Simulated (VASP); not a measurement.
Runs of VASP 6.6.1 on Ge. The structure is that of space group Cmmm (No. 65), or close to it. The cells are those of the table. 

```tsv
cell	gap on the mesh (eV)	pressure (GPa)
a = 2.878, b = 2.878, c = 2.563 Å, angles 90.0, 90.0, 123.5°, 1 atom	none	(b)
a = 2.804, b = 2.804, c = 2.833 Å, angles 90.0, 90.0, 123.5°, 1 atom	none	(c)
a = 3.026, b = 3.026, c = 2.833 Å, angles 90.0, 90.0, 123.5°, 1 atom	none	-7.9
a = 2.804, b = 2.804, c = 2.766 Å, angles 90.0, 90.0, 123.5°, 1 atom	none	3.3
a = 2.878, b = 2.878, c = 2.698 Å, angles 90.0, 90.0, 123.5°, 1 atom	none	0.3
a = 2.952, b = 2.952, c = 2.563 Å, angles 90.0, 90.0, 123.5°, 1 atom	none	(a)
a = 2.952, b = 2.952, c = 2.631 Å, angles 90.0, 90.0, 123.5°, 1 atom	none	-1.6
a = 3.100, b = 3.100, c = 2.766 Å, angles 90.0, 90.0, 123.5°, 1 atom	none	-8.7
```

Alike in all rows: task single point; level r2SCAN; potentials or basis VASP PAW PBE potentials, release 64 (Ge_d); no spin polarisation; k mesh 20 × 20 × 18; cutoff (eV) 520; smearing gaussian 0.15 eV.

Task: Fill in the values left out.

Result: (a) 0.6; (b) 4.8; (c) 2.0.

Caveats: the PAW data sets were made with another functional, which shifts forces and pressure a little; the cell stands under tension (at least some runs); the stress differs along the axes, from 2 to 9 GPa (at least some runs); the stress differs along the axes, from -10 to 10 GPa (at least some runs); the stress differs along the axes, from -7 to 10 GPa (at least some runs); the stress differs along the axes, from -3 to 3 GPa (at least some runs); the stress differs along the axes, from -3 to 7 GPa (at least some runs).

A k mesh can miss the band edges, and the runs leave out spin-orbit coupling on Ge.

A gap of «none» marks levels without a gap at the run's occupations.

Timing: 8 timed runs behind this (r2SCAN single point) needed 6.1 to 8.7 min of wall time each (median 7.8 min), on one MPI rank of various Intel Xeon processors. Launch command: `mpirun -np 1 vasp_std > vasp.out`. The hosts were shared with other jobs, which can slow a run.
